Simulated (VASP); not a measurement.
# Fe (C2/c) in VASP: single point with r2SCAN

Aim: the single point of Fe with r2SCAN.

Everything below comes from runs of VASP 6.6.1. Logs are shortened: lines on timing, memory, paths and dates and some standing lists are left out, and cuts for length are marked.

## Step 1: The cell of the first run

The typed cell holds 2 atoms: a = 4.258 Å, b = 4.258 Å, c = 2.501 Å, α = 98.22°, β = 98.22°, γ = 146.36°.

## Step 2: Single point, r2SCAN (volume scaled by 1.08)

POSCAR

```
Fe
1.0
   -2.8823535372      2.8812787918      1.2319440336
    2.8812787918     -2.8823535372      1.2319440336
    1.5384057452      1.5384057452     -1.2339124318
Fe
2
Direct
    0.9999810409      0.0000189591      1.0000000000
    0.7500189591      0.2499810409      0.5000000000
```

INCAR.step1

```
PREC = Accurate
ENCUT = 520
ISMEAR = -1
SIGMA = 0.1
LREAL = False
LASPH = True
NELM = 100
NBANDS = 15
GGA = PE
ALGO = Normal
EDIFF = 1E-4
LWAVE = True
LCHARG = False
```

INCAR.step2

```
PREC = Accurate
ENCUT = 520
EDIFF = 1E-6
ISMEAR = -1
SIGMA = 0.1
LREAL = False
LASPH = True
NELM = 100
ALGO = Normal
ISIF = 2
LWAVE = False
LCHARG = False
METAGGA = R2SCAN
LMIXTAU = True
NBANDS = 15
ISTART = 1
```

KPOINTS

```
Automatic mesh
0
Gamma
  17 17 17
```

Potentials or basis: VASP PAW PBE potentials, release 64 (Fe).

The run is started by

```bash
$ cat potpaw_PBE.64/Fe/POTCAR > POTCAR
$ cp INCAR.step1 INCAR
$ mpirun -np 1 vasp_std > vasp.out
$ cp INCAR.step2 INCAR
$ mpirun -np 1 vasp_std > vasp.out
```

OUTCAR:

```text
PREC = Accurate
   ENCUT = 520
   EDIFF = 1E-6
   ISMEAR = -1
   LREAL = False
   LASPH = True
   NELM = 100
   ISIF = 2
   METAGGA = R2SCAN
   ISTART = 1

 ion  position               nearest neighbor table
   1  1.000  0.000  0.000-   2 2.39   2 2.39   2 2.39   2 2.39   2 2.96   2 2.96   2 2.96   2 2.96

   2  0.750  0.250  0.500-   1 2.39   1 2.39   1 2.39   1 2.39   1 2.96   1 2.96   1 2.96   1 2.96

  Warning from LATTYP: Got some problem with cell dimensions!
  Tried to take original basis but could not verify dimensions!
  LATTYP: Found a base centered monoclinic cell.
 ALAT       =     2.4638885360
 B/A-ratio  =     3.3081882111
 C/A-ratio  =     1.0138128221
 COS(beta)  =    -0.4918625724

  Lattice vectors:

 A1 = (   2.8823535372,  -2.8812787918,  -1.2319440336)
 A2 = (  -2.8812787918,   2.8823535372,  -1.2319440336)
 A3 = (   1.5373309998,   1.5373309998,   1.2299756354)

Analysis of symmetry for initial positions (statically):
=====================================================================
 Subroutine PRICEL returns:
 Original cell was already a primitive cell.

 Routine SETGRP: Setting up the symmetry group for a
 base centered monoclinic supercell.

 Subroutine GETGRP returns: Found  4 space group operations
 (whereof  2 operations were pure point group operations)
 out of a pool of  4 trial point group operations.

The static configuration has the point symmetry C_2 .
 The point group associated with its full space group is C_2h.

Analysis of symmetry for dynamics (positions and initial velocities):
=====================================================================
 Subroutine PRICEL returns:
 Original cell was already a primitive cell.

 Routine SETGRP: Setting up the symmetry group for a
 base centered monoclinic supercell.

 Subroutine GETGRP returns: Found  4 space group operations
 (whereof  2 operations were pure point group operations)
 out of a pool of  4 trial point group operations.

The dynamic configuration has the point symmetry C_2 .
 The point group associated with its full space group is C_2h.

 Subroutine INISYM returns: Found  4 space group operations
 (whereof  2 operations are pure point group operations),
 and found     1 'primitive' translations

----------------------------------------------------------------------------------------

                                     Primitive cell

  volume of cell :      21.8392

  direct lattice vectors                    reciprocal lattice vectors
    -2.882353537  2.881278792  1.231944034     0.076071661  0.249573360  0.406004639
     2.881278792 -2.882353537  1.231944034     0.249573360  0.076071661  0.406004639
     1.538405745  1.538405745 -1.233912432     0.325125536  0.325125536  0.000283639

  length of vectors
     4.257630267  4.257630267  2.501184592     0.482611155  0.482611155  0.459797030

  position of ions in fractional coordinates (direct lattice)
     0.999981041  0.000018959  1.000000000
     0.750018959  0.249981041  0.500000000

  ion indices of the primitive-cell ions
   primitive index   ion index
                 1           1
                 2           2

----------------------------------------------------------------------------------------

 KPOINTS: Automatic mesh

Automatic generation of k-mesh.
 Grid dimensions read from file:
 generate k-points for:   17   17   17

 Generating k-lattice:

  Cartesian coordinates                     Fractional coordinates (reciprocal lattice)
     0.004474804  0.014680786  0.023882626     0.058823529 -0.000000000  0.000000000
     0.014680786  0.004474804  0.023882626    -0.000000000  0.058823529  0.000000000
     0.019125032  0.019125032  0.000016685    -0.000000000 -0.000000000  0.058823529

  Length of vectors
     0.028388891  0.028388891  0.027046884

  Shift w.r.t. Gamma in fractional coordinates (k-lattice)
     0.000000000  0.000000000  0.000000000

 Subroutine IBZKPT returns following result:
 ===========================================

 Found   1305 irreducible k-points:

 Following reciprocal coordinates:
            Coordinates               Weight
  0.000000  0.000000  0.000000      1.000000
  0.058824  0.000000  0.000000      4.000000
  0.117647  0.000000 -0.000000      4.000000
  0.176471  0.000000 -0.000000      4.000000
  0.235294  0.000000 -0.000000      4.000000
  0.294118  0.000000 -0.000000      4.000000
[... 16 lines left out ...]
 -0.176471  0.058824  0.000000      4.000000
 -0.117647  0.058824  0.000000      4.000000
 [... further k-points ...]
   k-points           NKPTS =   1305   k-points in BZ     NKDIM =   1305   number of bands    NBANDS=     15
   number of dos      NEDOS =    301   number of ions     NIONS =      2
   total plane-waves  NPLWV =  20480
   dimension x,y,z NGX =    32 NGY =   32 NGZ =   20
   dimension x,y,z NGXF=    64 NGYF=   64 NGZF=   40
   ions per type =               2
   NGX,Y,Z   is equivalent  to a cutoff of  12.49, 12.49, 13.29 a.u.
   NGXF,Y,Z  is equivalent  to a cutoff of  24.99, 24.99, 26.59 a.u.
 SYSTEM =  unknown system
   PREC   = accura    normal or accurate (medium, high low for compatibility)
   ISTART =      1    job   : 0-new  1-cont  2-samecut
   ICHARG =      0    charge: 1-file 2-atom 10-const
   ISPIN  =      1    spin polarized calculation?
   LNONCOLLINEAR =      F non collinear calculations
   LSORBIT =      F    spin-orbit coupling
   LASPH  =      T    aspherical Exc in radial PAW
   ENCUT  =  520.0 eV  38.22 Ry    6.18 a.u.   7.92  7.92  4.65*2*pi/ulx,y,z
   NELM   =    100;   NELMIN=  2; NELMDL=  0     # of ELM steps
   EDIFF  = 0.1E-05   stopping-criterion for ELM
   LREAL  =      F    real-space projection
   EDIFFG = 0.1E-04   stopping-criterion for IOM
   NSW    =      0    number of steps for IOM
   IBRION =     -1    ionic relax: 0-MD 1-quasi-New 2-CG
   NFREE  =      0    steps in history (QN), initial steepest desc. (CG)
   ISIF   =      2    stress and relaxation
   ISYM   =      2    0-nonsym 1-usesym 2-fastsym
   POTIM  = 0.5000    time-step for ionic-motion
   TEBEG  =    0.0;   TEEND  =   0.0 temperature during run
   PSTRESS=    0.0 pullay stress
   NELECT =      16.0000    total number of electrons
   NUPDOWN=      -1.0000    fix difference up-down
   EMIN   =  10.00;   EMAX   =-10.00  energy-range for DOS
   EFERMI =   0.00;   METHOD = LEGACY
   ISMEAR =    -1;   SIGMA  =   0.10  broadening in eV -4-tet -1-fermi 0-gaus
   EFERMI_NEDOS =   21; number of points for ismear=-14 and -15
   IALGO  =     38    algorithm
   IMIX   =      4    mixing-type and parameters
     AMIX     =   0.40;   BMIX     =  1.00
     AMIX_MAG =   1.60;   BMIX_MAG =  1.00
  volume/ion in A,a.u.               =      10.92        73.69
  Fermi-wavevector in a.u.,A,eV,Ry     =   1.475829  2.788913 29.634467  2.178072
  Thomas-Fermi vector in A             =   2.590431
   LORBIT       =      0    0 simple, 1 ext, 2 COOP (PROOUT), +10 PAW based schemes
   METAGGA = R2SCAN    functional components
   LHFCALC =     F    Hartree Fock is set to
   AEXX    =    0.0000 exact exchange contribution
   IVDW    =     0    specifies the selected vdW correction
   LEPSILON=     F    determine dielectric tensor
   LRPA    =     F    only Hartree local field effects (RPA)
 non-spin polarized calculation
  energy-cutoff  :      520.00
  volume of cell :       21.84
 maximum number of plane-waves:       603
   NGX = 15   NGY = 15   NGZ =  9

 number of electron      15.9999994 magnetization

 Free energy of the ion-electron system (eV)
  ---------------------------------------------------
  ext. energy  EPLUGINS =         0.00000000
  ---------------------------------------------------
  free energy    TOTEN  =       -26.87996617 eV

  energy without entropy =      -26.74572287  energy(sigma->0) =      -26.81284452

 E-fermi :   6.0247     XC(G=0): -14.5507

 val. band max:        6.0246426856   @ k =   0.4706   0.1765   0.3529
 cond. band min:       6.0248233824   @ k =   0.3529   0.3529  -0.0000
 fundamental gap:      0.0001806969
 Fermi energy:         6.0246989499

 k-point     1 :       0.0000    0.0000    0.0000
  band No.  band energies     occupation
      1      -2.9632      2.00000
      2       1.3755      2.00000
      3       4.0219      2.00000
      4       4.4029      2.00000
      5       4.8415      1.99999
      6       4.8675      1.99998
      7       5.0856      1.99983
      8       5.1571      1.99966
      9       6.0353      0.94687
     10       6.0725      0.76529
     11       6.1375      0.48895
     12       6.9975      0.00012
     13      14.0048      0.00000
     14      28.5238      0.00000
     15      31.2229      0.00000

 k-point     2 :       0.0588    0.0000    0.0000
  band No.  band energies     occupation
      1      -2.8225      2.00000
      2       1.4619      2.00000
      3       4.0478      2.00000
      4       4.4370      2.00000
      5       4.8052      1.99999
      6       4.8291      1.99999
      7       5.0583      1.99987
      8       5.1845      1.99955
      9       5.2337      1.99927
     10       6.0515      0.86694
     11       6.6873      0.00265
     12       7.3594      0.00000
     13      14.0609      0.00000
     14      28.2558      0.00000
     15      30.3019      0.00000

 k-point     3 :       0.1176    0.0000   -0.0000
  band No.  band energies     occupation
      1      -2.4086      2.00000
      2       1.7015      2.00000
      3       4.0273      2.00000
      4       4.4044      2.00000
      5       4.4722      2.00000
      6       4.6985      2.00000
      7       4.8500      1.99998
      8       5.1060      1.99980
      9       5.3238      1.99819
     10       5.9873      1.18481
     11       6.7594      0.00129
     12       8.3004      0.00000
     13      14.2522      0.00000
     14      27.2190      0.00000
     15      28.2454      0.00000
[... 343 lines left out ...]
 k-point    23 :      -0.1765    0.0588    0.0000
  band No.  band energies     occupation
      1      -2.3030      2.00000
      2       1.6549      2.00000
      3       3.9542      2.00000
      4       4.2944      2.00000
      5       4.4754      2.00000
      6       4.6799      2.00000
      7       4.8942      1.99998
      8       5.1985      1.99948
      9       5.3110      1.99841
     10       5.9357      1.41785
     11       6.7690      0.00117
     12       8.0366      0.00000
     13      14.8391      0.00000
     14      27.0425      0.00000
     15      28.3502      0.00000

 k-point    24 :      -0.1176    0.0588    0.0000
  band No.  band energies     occupation
      1      -2.7499      2.00000
      2       1.4296      2.00000
      3       4.0005      2.00000
      4       4.4297      2.00000
      5       4.8099      1.99999
      6       4.8708      1.99998
      7       4.9549      1.99995
      8       5.1726      1.99960
      9       5.2646      1.99900
     10       6.0146      1.05025
     11       6.6635      0.00336
     12       7.2741      0.00001
     13      14.4358      0.00000
     14      28.2851      0.00000
     15      30.1456      0.00000

 [... further k-points ...]
[... 5 lines left out ...]
  --------------------------------------------------------------------------------------
  -------------------------------------------------------------------------------------
  Total       -2.6867773     -2.6867773     -2.4103535      0.0152898      0.0173300      0.0173300
  in kB     -197.1088350   -197.1088350   -176.8296786      1.1217000      1.2713759      1.2713758
  external PRESSURE =    -190.3491162 kB  Pullay stress =       0.0000000 kB

 VOLUME and BASIS-vectors are now :
 -----------------------------------------------------------------------------
  energy-cutoff  :      520.00
  volume of cell :       21.84
      direct lattice vectors                 reciprocal lattice vectors
    -2.882353537  2.881278792  1.231944034     0.076071661  0.249573360  0.406004639
     2.881278792 -2.882353537  1.231944034     0.249573360  0.076071661  0.406004639
     1.538405745  1.538405745 -1.233912432     0.325125536  0.325125536  0.000283639

 POSITION                                       TOTAL-FORCE (eV/Angst)
 -----------------------------------------------------------------------------------
     -2.88224      2.88117      1.23194         0.000680     -0.000680      0.000000
     -0.67235      2.20968      0.61499        -0.000680      0.000680     -0.000000
 -----------------------------------------------------------------------------------
    total drift:                               -0.000000      0.000000     -0.000000

  FREE ENERGIE OF THE ION-ELECTRON SYSTEM (eV)
  ---------------------------------------------------
  free  energy   TOTEN  =       -26.8799661701 eV

  energy  without entropy=      -26.7457228748  energy(sigma->0) =      -26.81284452
```

It took 8.3 min on 1 thread of Intel Xeon 6975P-C (Granite Rapids), shared host; peak memory 0.47 GiB.

What came out:

- Free energy: -26.8800 eV
- Pressure: -19.0 GPa
- Band gap on the k mesh: zero (band 8 reaches 6.96 eV, above the bottom of band 9 at 5.16 eV)

Stress tensor (GPa, compression positive):
```
-19.71   0.11   0.13
  0.11 -19.71   0.13
  0.13   0.13 -17.68
```

Caveat: the PAW data sets were made with another functional, which shifts forces and pressure a little; the run has no spin polarisation. Spin polarisation is off, so any magnetic state and its effect on volume and gap are missing.
